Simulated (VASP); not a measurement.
ZnSe (Stilleite): single point with PBE

ZnSe (Stilleite), a slab with vacuum:

```
Zn Se
1.0
     0.00000    2.83380    2.83380
     2.83380    0.00000    2.83380
     6.24495    6.24495   -0.57735
Zn Se
2 2
Direct
  0.00000 0.00000 0.00000
  0.04418 0.04418 0.43373
  0.26105 0.26105 0.10843
  0.30523 0.30523 0.54216
```

* Program: VASP 6.6.1
* Task: single point
* Functional: PBE
* Potentials or basis: VASP PAW PBE potentials, release 64 (Zn, Se)
* Cutoff: 520 eV
* k mesh: 4 × 4 × 4
* Occupations: methfessel-paxton, width 0.0654 eV
* Spin: no spin polarisation

- Largest force: 1.110 eV/Å
- Band gap on the k mesh: 0.47 eV, direct

Forces on the atoms (eV/Å):
```
Zn  -0.071 -0.071  0.071
Zn   0.427  0.427 -0.427
Se  -0.641 -0.641  0.641
Se   0.286  0.286 -0.286
```

Levels at points of the mesh, in eV from the valence-band top:
| k point | band 14 | band 15 | band 16 | band 17 | band 18 | band 19 | band 20 | band 21 | band 22 | band 23 |
| --- | --- | --- | --- | --- | --- | --- | --- | --- | --- | --- |
| (0.00, 0.00, 0.00) | -1.27 | -1.27 | -0.83 | 0.00 | 0.00 | 0.47 | 2.38 | 4.24 | 5.52 | 5.52 |
| (0.50, 0.00, 0.00) | -4.72 | -2.53 | -2.43 | -1.08 | -0.89 | 1.35 | 2.74 | 3.43 | 5.20 | 6.55 |
| (0.00, 0.00, 0.50) | -2.29 | -1.25 | -1.25 | -0.03 | -0.03 | 1.62 | 2.71 | 3.92 | 5.63 | 5.63 |
| (0.50, 0.00, 0.50) | -4.63 | -2.66 | -2.38 | -1.55 | -1.16 | 2.40 | 3.28 | 3.81 | 4.98 | 6.02 |

Run time: 93 s on 1 thread of Intel Xeon 8259CL, with other jobs on the host, peak memory 0.24 GiB.

Caveat: the k points lie up to 0.47 Å⁻¹ apart.
